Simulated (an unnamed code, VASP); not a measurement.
# VCrC2: VASP beside the unnamed code

INCAR

```
SYSTEM = VCrC2
PREC     = Accurate       ! precision mode
ENCUT    = 600            ! plane-wave cutoff, eV
EDIFF    = 1E-6           ! SCF threshold, eV
ISMEAR   = -1             ! smearing method
SIGMA    = 0.05           ! smearing width, eV
LREAL    = .FALSE.        ! projectors in reciprocal space
LASPH    = .TRUE.         ! aspherical terms in the spheres
NELM     = 120            ! most SCF steps
ALGO     = Normal         ! electronic algorithm
ISIF     = 2              ! what is computed and relaxed
LWAVE    = .FALSE.        ! write WAVECAR
LCHARG   = .TRUE.         ! write CHGCAR
GGA      = PS             ! functional
LELF     = .TRUE.         ! ELF
LVHAR    = .TRUE.       
NBANDS   = 24             ! bands
GGA_COMPAT= .FALSE.
```

Contents of KPOINTS:

```
Automatic mesh
0
G
  11 11 11
  0 0 0
```

POSCAR

```
VCrC2
1.0
    1.4606320425      0.8432963029      4.7393853233
   -1.4606320425      0.8432963029      4.7393853233
    0.0000000000     -1.6865926058      4.7393853233
Cr V C
1 1 2
Direct
    0.5000000000      0.5000000000      0.5000000000
    0.0000000000      0.0000000000      0.0000000000
    0.2487590000      0.2487590000      0.2487590000
    0.7512410000      0.7512410000      0.7512410000
```

input.yaml

```yaml
crystal:
  lattice:
    - [1.4606320425, 0.8432963029, 4.7393853233]
    - [-1.4606320425, 0.8432963029, 4.7393853233]
    - [0.0, -1.6865926058, 4.7393853233]
  atoms:
    - { symbol: Cr, position: [0.5, 0.5, 0.5] }
    - { symbol: V, position: [0.0, 0.0, 0.0] }
    - { symbol: C, position: [0.248759, 0.248759, 0.248759] }
    - { symbol: C, position: [0.751241, 0.751241, 0.751241] }
hamiltonian:
  xc: pbesol
  pseudopotentials: { kind: paw }
kpoints:
  mp_grid: { grid: [11, 11, 11] }
scf:
  occupations: { method: fermi_dirac, width: 0.05 }
output:
  forces: true
  stress: true
  eigenvalues: true
```

Alike in both runs: task single point; functional PBEsol; k mesh 11 × 11 × 11; occupations fermi-dirac, width 0.05 eV; no spin polarisation.

|  | VASP | unnamed code |
| --- | --- | --- |
| version | VASP 6.6.1 | unnamed code |
| potentials or method | VASP PAW PBE potentials, release 64 (Cr_pv, V_sv, C) | unnamed-code PAW |
| plane-wave cutoff (eV) | 600 | 420 |
| valence electrons in the cell | 33 | 35 |

```tsv
	VASP	unnamed code	unnamed code less VASP
gap on the k mesh at the Fermi level (eV)	none	none	-
pressure (GPa)	-11.8	-11.7	+0.02
traceless stress, the component that is largest in VASP (GPa)	-0.08	-0.04	+0.039
```

VASP's potentials were made for PBE, not for PBEsol. A gap of «none» marks a metal or a gap that the smearing closes. With one functional, cell and mesh, what is left measures potentials, basis and numerics. VASP's potentials hold 33 valence electrons a cell and the unnamed code's 35, so a difference there can come from the potentials and not from the codes.

Run times:

- unnamed code: 3.4 s of wall time on 2 threads of an Arm Neoverse V1, started by `dft run input.yaml --threads 2 --pin off --max-ram 5632MiB --backend cpu --events-out ev --progress --plain --runs-dir out`.

Each time is that of a single run on a host shared with other jobs, which can slow it. A time includes anything else that the run computed. The unnamed code was a development build.
